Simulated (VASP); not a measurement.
Input of a VASP 6.6.1 run:

Contents of INCAR:

```
ALGO = Normal
EDIFF = 1E-6
ENCUT = 600
GGA = PS
GGA_COMPAT = False
ISIF = 2
ISMEAR = 0
LASPH = True
LCHARG = True
LELF = True
LREAL = False
LVHAR = True
LWAVE = False
NBANDS = 46
NELM = 120
PREC = Accurate
SIGMA = 0.01
```

Contents of KPOINTS:

```
k-points
0
Gamma
  6 6 2
```

POSCAR

```
InGaN2
1.0
    3.3539952600      0.0000000000      0.0000000000
   -1.6769976300      2.9046450993      0.0000000000
    0.0000000000      0.0000000000     11.0014623483
In Ga N
2 2 4
Direct
    0.3333333333      0.6666666667     -0.0092068349
    0.6666666667      0.3333333333      0.2608122858
    0.3333333333      0.6666666667      0.5116226195
    0.6666666667      0.3333333333      0.7416931860
    0.3333333333      0.6666666667      0.1854699211
    0.3333333333      0.6666666667      0.6885666220
    0.6666666667      0.3333333333      0.4583040623
    0.6666666667      0.3333333333      0.9167381383
```

Potentials or basis: VASP PAW PBE potentials, release 64 (In_d, Ga_d, N).

Run with:

```bash
$ cat potpaw_PBE.64/In_d/POTCAR potpaw_PBE.64/Ga_d/POTCAR potpaw_PBE.64/N/POTCAR > POTCAR
$ mpirun -np 1 vasp_std > vasp.out
```

Question: Estimate the largest force.

Answer: 0.034 eV/Å.

Question: Predict the band gap on the k mesh.

Answer: 0.20 eV.

Forces in eV/Å, atoms in the order of the input:
```
In   0.000  0.000 -0.006
In   0.000  0.000 -0.016
Ga   0.000  0.000  0.019
Ga   0.000  0.000  0.034
N    0.000  0.000  0.008
N    0.000  0.000 -0.025
N    0.000  0.000  0.011
N    0.000  0.000 -0.026
```

Caveat: semilocal functionals underestimate gaps, and a narrow one can read as zero; the PAW data sets were made with another functional, which shifts forces and pressure a little; spin-orbit coupling is left out, which moves the levels of the heavy elements.

Cost: the PBEsol single point behind this (8 atoms in its input) needed 2.8 min of wall time on one MPI rank of Intel Xeon (Emerald Rapids). The host was shared, so the time is rough.
